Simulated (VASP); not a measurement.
# Si3N4 (I-43d) in VASP: a series of runs

The runs below take Si3N4 through single point, with r2SCAN.

Everything below comes from runs of VASP 6.6.1. Logs are shortened: lines on timing, memory, paths and dates and some standing lists are left out, and cuts for length are marked.

**1. The cell of the first run**

The structure is cubic, space group I-43d (No. 220). The conventional cell has a = 6.442 Å, b = 6.442 Å, c = 6.442 Å, α = 90.00°, β = 90.00°, γ = 90.00°. Si (site symmetry -4) has 4 N at 1.74 Å within 2.3 Å. N (site symmetry 3) has 3 Si at 1.74 Å within 2.3 Å.

**2. Single point, r2SCAN**

Input file POSCAR:

```
Si3N4
1.0
   -3.2212040916      3.2212040916      3.2212040916
    3.2212040916     -3.2212040916      3.2212040916
    3.2212040916      3.2212040916     -3.2212040916
Si N
6 8
Direct
    0.2500000000      0.1250000000      0.8750000000
    0.8750000000      0.2500000000      0.1250000000
    0.7500000000      0.3750000000      0.6250000000
    0.6250000000      0.7500000000      0.3750000000
    0.1250000000      0.8750000000      0.2500000000
    0.3750000000      0.6250000000      0.7500000000
    0.5624397786      0.5624397786      0.5624397786
    0.4375602214      0.5000000000      0.0000000000
    0.5000000000      0.0000000000      0.9375602214
    0.0000000000      0.4375602214      0.5000000000
    0.9375602214      0.5000000000      0.0000000000
    0.0624397786      0.0624397786      0.0624397786
    0.0000000000      0.9375602214      0.5000000000
    0.5000000000      0.0000000000      0.4375602214
```

Input file INCAR.step1:

```
PREC = Accurate
ENCUT = 520
ISMEAR = 0
SIGMA = 0.02
LREAL = False
LASPH = True
NELM = 60
NBANDS = 45
GGA = PE
ALGO = Normal
EDIFF = 1E-4
LWAVE = True
LCHARG = False
```

Input file INCAR.step2:

```
PREC = Accurate
ENCUT = 520
EDIFF = 1E-6
ISMEAR = 0
SIGMA = 0.02
LREAL = False
LASPH = True
NELM = 60
ALGO = Normal
ISIF = 2
LWAVE = False
LCHARG = False
METAGGA = R2SCAN
LMIXTAU = True
NBANDS = 45
ISTART = 1
```

Input file KPOINTS:

```
Automatic mesh
0
Gamma
  6 6 6
```

Potentials or basis: VASP PAW PBE potentials, release 64 (Si, N).

Started as:

```
$ cat potpaw_PBE.64/Si/POTCAR potpaw_PBE.64/N/POTCAR > POTCAR
$ cp INCAR.step1 INCAR
$ mpirun -np 1 vasp_std > vasp.out
$ cp INCAR.step2 INCAR
$ mpirun -np 1 vasp_std > vasp.out
```

OUTCAR:

```text
PREC = Accurate
   ENCUT = 520
   EDIFF = 1E-6
   ISMEAR = 0
   LREAL = False
   LASPH = True
   NELM = 60
   ISIF = 2
   METAGGA = R2SCAN
   ISTART = 1

 ion  position               nearest neighbor table
   1  0.250  0.125  0.875-   8 1.74   9 1.74  12 1.74  13 1.74   6 3.01   2 3.01   4 3.01   2 3.01
                             5 3.01   5 3.01   6 3.01   4 3.01
   2  0.875  0.250  0.125-  10 1.74  11 1.74   9 1.74  12 1.74   5 3.01   5 3.01   6 3.01   1 3.01
                             3 3.01   3 3.01   1 3.01   6 3.01
   3  0.750  0.375  0.625-  10 1.74  11 1.74   7 1.74  14 1.74   6 3.01   6 3.01   5 3.01   2 3.01
                             4 3.01   2 3.01   4 3.01   5 3.01
   4  0.625  0.750  0.375-   7 1.74   8 1.74  13 1.74  14 1.74   6 3.01   1 3.01   3 3.01   3 3.01
                             5 3.01   6 3.01   1 3.01   5 3.01
   5  0.125  0.875  0.250-  11 1.74  12 1.74  13 1.74  14 1.74   4 3.01   3 3.01   1 3.01   1 3.01
                             2 3.01   2 3.01   3 3.01   4 3.01
   6  0.375  0.625  0.750-   7 1.74   8 1.74   9 1.74  10 1.74   4 3.01   2 3.01   4 3.01   1 3.01
                             3 3.01   1 3.01   3 3.01   2 3.01
   7  0.562  0.562  0.562-   4 1.74   3 1.74   6 1.74
   8  0.438  0.500  0.000-   1 1.74   4 1.74   6 1.74
   9  0.500  0.000  0.938-   1 1.74   2 1.74   6 1.74
  10  0.000  0.438  0.500-   2 1.74   3 1.74   6 1.74
  11  0.938  0.500  0.000-   2 1.74   3 1.74   5 1.74
  12  0.062  0.062  0.062-   1 1.74   2 1.74   5 1.74
  13  0.000  0.938  0.500-   1 1.74   4 1.74   5 1.74
  14  0.500  0.000  0.438-   4 1.74   3 1.74   5 1.74

  LATTYP: Found a body centered cubic cell.
 ALAT       =     6.4424081832

  Lattice vectors:

 A1 = (  -3.2212040916,   3.2212040916,   3.2212040916)
 A2 = (   3.2212040916,  -3.2212040916,   3.2212040916)
 A3 = (   3.2212040916,   3.2212040916,  -3.2212040916)

Analysis of symmetry for initial positions (statically):
=====================================================================
 Subroutine PRICEL returns:
 Original cell was already a primitive cell.

 Routine SETGRP: Setting up the symmetry group for a
 body centered cubic supercell.

 Subroutine GETGRP returns: Found 24 space group operations
 (whereof  3 operations were pure point group operations)
 out of a pool of 48 trial point group operations.

The static configuration has the point symmetry C_3 .
 The point group associated with its full space group is T_d .

Analysis of symmetry for dynamics (positions and initial velocities):
=====================================================================
 Subroutine PRICEL returns:
 Original cell was already a primitive cell.
[... 143 lines left out ...]
     AMIX     =   0.40;   BMIX     =  1.00
     AMIX_MAG =   1.60;   BMIX_MAG =  1.00
  volume/ion in A,a.u.               =       9.55        64.44
  Fermi-wavevector in a.u.,A,eV,Ry     =   1.280648  2.420075 22.314376  1.640060
  Thomas-Fermi vector in A             =   2.413064
   LORBIT       =      0    0 simple, 1 ext, 2 COOP (PROOUT), +10 PAW based schemes
   METAGGA = R2SCAN    functional components
   LHFCALC =     F    Hartree Fock is set to
   AEXX    =    0.0000 exact exchange contribution
   IVDW    =     0    specifies the selected vdW correction
   LEPSILON=     F    determine dielectric tensor
   LRPA    =     F    only Hartree local field effects (RPA)
 non-spin polarized calculation
 Gauss-broadening in eV      SIGMA  =   0.02
  energy-cutoff  :      520.00
  volume of cell :      133.69
 maximum number of plane-waves:      3619
 NGX is ok and might be reduce to    42

 number of electron      64.0000005 magnetization

 Free energy of the ion-electron system (eV)
  ---------------------------------------------------
  ext. energy  EPLUGINS =         0.00000000
  ---------------------------------------------------
  free energy    TOTEN  =      -142.76957885 eV

  energy without entropy =     -142.76957885  energy(sigma->0) =     -142.76957885

 E-fermi :   7.7351     XC(G=0): -12.0055

 val. band max:        7.6375039433   @ k =   0.3333   0.3333   0.0000
 cond. band min:      12.3916759175   @ k =  -0.1667   0.1667   0.1667
 fundamental gap:      4.7541719741
 Fermi energy:         7.7351472851

 k-point     1 :       0.0000    0.0000    0.0000
  band No.  band energies     occupation
      1     -11.5298      2.00000
      2      -8.5921      2.00000
      3      -8.5921      2.00000
      4      -8.5921      2.00000
      5      -8.1001      2.00000
      6      -8.1001      2.00000
[... 741 lines left out ...]
     43      17.1765      0.00000
     44      17.1765      0.00000
 [bands above 44 left out]

------------------------ aborting loop because EDIFF is reached ----------------------------------------

  FORCE on cell =-STRESS in cart. coord.  units (eV):
  Direction    XX          YY          ZZ          XY          YZ          ZX
  --------------------------------------------------------------------------------------
  -------------------------------------------------------------------------------------
  Total       -0.1017970     -0.1017970     -0.1017970      0.0000000      0.0000000      0.0000000
  in kB       -1.2199189     -1.2199189     -1.2199189      0.0000000      0.0000000      0.0000000
  external PRESSURE =      -1.2199189 kB  Pullay stress =       0.0000000 kB

 VOLUME and BASIS-vectors are now :
 -----------------------------------------------------------------------------
  energy-cutoff  :      520.00
  volume of cell :      133.69
      direct lattice vectors                 reciprocal lattice vectors
    -3.221204092  3.221204092  3.221204092     0.000000000  0.155221459  0.155221459
     3.221204092 -3.221204092  3.221204092     0.155221459  0.000000000  0.155221459
     3.221204092  3.221204092 -3.221204092     0.155221459  0.155221459  0.000000000

 POSITION                                       TOTAL-FORCE (eV/Angst)
 -----------------------------------------------------------------------------------
      2.41590      3.22120     -1.61060        -0.000000     -0.000000     -0.000000
     -1.61060      2.41590      3.22120        -0.000000     -0.000000     -0.000000
      0.80530      3.22120      1.61060        -0.000000     -0.000000     -0.000000
      1.61060      0.80530      3.22120         0.000000     -0.000000     -0.000000
      3.22120     -1.61060      2.41590        -0.000000     -0.000000     -0.000000
      3.22120      1.61060      0.80530        -0.000000     -0.000000     -0.000000
      1.81173      1.81173      1.81173         0.002394      0.002394      0.002394
      0.20113     -0.20113      3.02007         0.002394     -0.002394     -0.002394
      1.40947      4.63067     -1.40947        -0.002394     -0.002394      0.002394
      3.02007      0.20113     -0.20113        -0.002394      0.002394     -0.002394
     -1.40947      1.40947      4.63067         0.002394     -0.002394     -0.002394
      0.20113      0.20113      0.20113         0.002394      0.002394      0.002394
      4.63067     -1.40947      1.40947        -0.002394      0.002394     -0.002394
     -0.20113      3.02007      0.20113        -0.002394     -0.002394      0.002394
 -----------------------------------------------------------------------------------
    total drift:                               -0.000005     -0.000005     -0.000005

  FREE ENERGIE OF THE ION-ELECTRON SYSTEM (eV)
  ---------------------------------------------------
  free  energy   TOTEN  =      -142.7695788522 eV

  energy  without entropy=     -142.7695788522  energy(sigma->0) =     -142.76957885
```

OSZICAR.step1:

```text
N       E                     dE             d eps       ncg     rms          rms(c)
DAV:   1     0.258947666552E+03    0.25895E+03   -0.31285E+04  1440   0.131E+03
DAV:   2    -0.109502260656E+03   -0.36845E+03   -0.35038E+03  1824   0.279E+02
DAV:   3    -0.129259171501E+03   -0.19757E+02   -0.19626E+02  1856   0.666E+01
DAV:   4    -0.129503606159E+03   -0.24443E+00   -0.24380E+00  1792   0.798E+00
DAV:   5    -0.129508555075E+03   -0.49489E-02   -0.49452E-02  1779   0.105E+00    0.291E+01
DAV:   6    -0.113204551285E+03    0.16304E+02   -0.57662E+01  1731   0.305E+01    0.130E+01
DAV:   7    -0.113144246175E+03    0.60305E-01   -0.31319E+00  1875   0.727E+00    0.626E+00
DAV:   8    -0.113100016811E+03    0.44229E-01   -0.16702E-01  1715   0.197E+00    0.196E+00
DAV:   9    -0.113098017035E+03    0.19998E-02   -0.36031E-02  1736   0.952E-01    0.327E-01
DAV:  10    -0.113099025539E+03   -0.10085E-02   -0.26311E-03  1744   0.224E-01    0.123E-01
DAV:  11    -0.113099137583E+03   -0.11204E-03   -0.38333E-04  1523   0.105E-01    0.315E-02
DAV:  12    -0.113099139725E+03   -0.21418E-05   -0.16538E-05   960   0.235E-02
   1 F= -.11309914E+03 E0= -.11309914E+03  d E =-.205229E-24
```

Run time: 3.5 min. Hardware: 1 thread of Intel Xeon 6975P-C (Granite Rapids), shared host; peak memory 0.3 GiB.

What came out:

* Free energy: -142.7696 eV
* Pressure: -0.1 GPa
* Largest force: 0.004 eV/Å
* Band gap on the k mesh: 4.75 eV (least direct gap 4.93 eV)

Forces on the atoms (eV/Å):
```
Si   0.000  0.000  0.000
Si   0.000  0.000  0.000
Si   0.000  0.000  0.000
Si   0.000  0.000  0.000
Si   0.000  0.000  0.000
Si   0.000  0.000  0.000
N    0.002  0.002  0.002
N    0.002 -0.002 -0.002
N   -0.002 -0.002  0.002
N   -0.002  0.002 -0.002
N    0.002 -0.002 -0.002
N    0.002  0.002  0.002
N   -0.002  0.002 -0.002
N   -0.002 -0.002  0.002
```

Caveat: the PAW data sets were made with another functional, which shifts forces and pressure a little.

**3. Single point, r2SCAN**

POSCAR is that of step 2.

Input file INCAR.step1:

```
SYSTEM = Si3N4
PREC     = Accurate       ! precision mode
ENCUT    = 520            ! plane-wave cutoff, eV
ISMEAR   = 0              ! smearing method
SIGMA    = 0.02           ! smearing width, eV
LREAL    = .False.        ! projectors in reciprocal space
LASPH    = .True.         ! aspherical terms in the spheres
NELM     = 100            ! most SCF steps
NBANDS   = 45             ! bands
GGA      = PE             ! functional
ALGO     = Normal         ! electronic algorithm
EDIFF    = 1E-4           ! SCF threshold, eV
LWAVE    = .True.         ! write WAVECAR
LCHARG   = .False.        ! write CHGCAR
```

Input file INCAR.step2:

```
SYSTEM = Si3N4
PREC     = Accurate       ! precision mode
ENCUT    = 520            ! plane-wave cutoff, eV
EDIFF    = 1E-6           ! SCF threshold, eV
ISMEAR   = 0              ! smearing method
SIGMA    = 0.02           ! smearing width, eV
LREAL    = .False.        ! projectors in reciprocal space
LASPH    = .True.         ! aspherical terms in the spheres
NELM     = 100            ! most SCF steps
ALGO     = Normal         ! electronic algorithm
ISIF     = 2              ! what is computed and relaxed
LWAVE    = .False.        ! write WAVECAR
LCHARG   = .False.        ! write CHGCAR
METAGGA  = R2SCAN         ! meta-GGA
LMIXTAU  = .True.       
NBANDS   = 45             ! bands
ISTART   = 1
```

Input file KPOINTS:

```
regular mesh
0
Gamma
  6 6 6
  0 0 0
```

Potentials or basis: VASP PAW PBE potentials, release 64 (Si, N).

Started as:

```
$ cat potpaw_PBE.64/Si/POTCAR potpaw_PBE.64/N/POTCAR > POTCAR
$ cp INCAR.step1 INCAR
$ mpirun -np 1 vasp_std > vasp.out
$ cp INCAR.step2 INCAR
$ mpirun -np 1 vasp_std > vasp.out
```

OUTCAR:

```text
SYSTEM = Si3N4
   PREC = Accurate
   ENCUT = 520
   EDIFF = 1E-6
   ISMEAR = 0
   LREAL = .False.
   LASPH = .True.
   NELM = 100
   ISIF = 2
   METAGGA = R2SCAN
   ISTART = 1

 ion  position               nearest neighbor table
   1  0.250  0.125  0.875-   8 1.74   9 1.74  12 1.74  13 1.74   6 3.01   2 3.01   4 3.01   2 3.01
                             5 3.01   5 3.01   6 3.01   4 3.01
   2  0.875  0.250  0.125-  10 1.74  11 1.74   9 1.74  12 1.74   5 3.01   5 3.01   6 3.01   1 3.01
                             3 3.01   3 3.01   1 3.01   6 3.01
   3  0.750  0.375  0.625-  10 1.74  11 1.74   7 1.74  14 1.74   6 3.01   6 3.01   5 3.01   2 3.01
[... 992 lines left out ...]
    -3.221204092  3.221204092  3.221204092     0.000000000  0.155221459  0.155221459
     3.221204092 -3.221204092  3.221204092     0.155221459  0.000000000  0.155221459
     3.221204092  3.221204092 -3.221204092     0.155221459  0.155221459  0.000000000

 POSITION                                       TOTAL-FORCE (eV/Angst)
 -----------------------------------------------------------------------------------
      2.41590      3.22120     -1.61060        -0.000000     -0.000000     -0.000000
     -1.61060      2.41590      3.22120        -0.000000     -0.000000     -0.000000
      0.80530      3.22120      1.61060        -0.000000     -0.000000     -0.000000
      1.61060      0.80530      3.22120         0.000000     -0.000000     -0.000000
      3.22120     -1.61060      2.41590        -0.000000     -0.000000     -0.000000
      3.22120      1.61060      0.80530        -0.000000     -0.000000     -0.000000
      1.81173      1.81173      1.81173         0.002394      0.002394      0.002394
      0.20113     -0.20113      3.02007         0.002394     -0.002394     -0.002394
      1.40947      4.63067     -1.40947        -0.002394     -0.002394      0.002394
      3.02007      0.20113     -0.20113        -0.002394      0.002394     -0.002394
     -1.40947      1.40947      4.63067         0.002394     -0.002394     -0.002394
      0.20113      0.20113      0.20113         0.002394      0.002394      0.002394
      4.63067     -1.40947      1.40947        -0.002394      0.002394     -0.002394
     -0.20113      3.02007      0.20113        -0.002394     -0.002394      0.002394
 -----------------------------------------------------------------------------------
    total drift:                               -0.000005     -0.000005     -0.000005

  FREE ENERGIE OF THE ION-ELECTRON SYSTEM (eV)
  ---------------------------------------------------
  free  energy   TOTEN  =      -142.7695788522 eV

  energy  without entropy=     -142.7695788522  energy(sigma->0) =     -142.76957885
```

Run time: 3.2 min. Hardware: 1 thread of Intel Xeon 6975P-C (Granite Rapids), shared host; peak memory 0.3 GiB.

What came out:

| Quantity | Value |
| --- | --- |
| Free energy | -142.7696 eV |
| Pressure | -0.1 GPa |
| Largest force | 0.004 eV/Å |
| Band gap on the k mesh | 4.75 eV (least direct gap 4.93 eV) |

Forces in eV/Å, atoms in the order of the input:
```
Si   0.000  0.000  0.000
Si   0.000  0.000  0.000
Si   0.000  0.000  0.000
Si   0.000  0.000  0.000
Si   0.000  0.000  0.000
Si   0.000  0.000  0.000
N    0.002  0.002  0.002
N    0.002 -0.002 -0.002
N   -0.002 -0.002  0.002
N   -0.002  0.002 -0.002
N    0.002 -0.002 -0.002
N    0.002  0.002  0.002
N   -0.002  0.002 -0.002
N   -0.002 -0.002  0.002
```

Caveat: the PAW data sets were made with another functional, which shifts forces and pressure a little. r2SCAN opens gaps a little over a GGA but as a rule still falls short of measured ones.

(Part 1 of 2 ends here.)
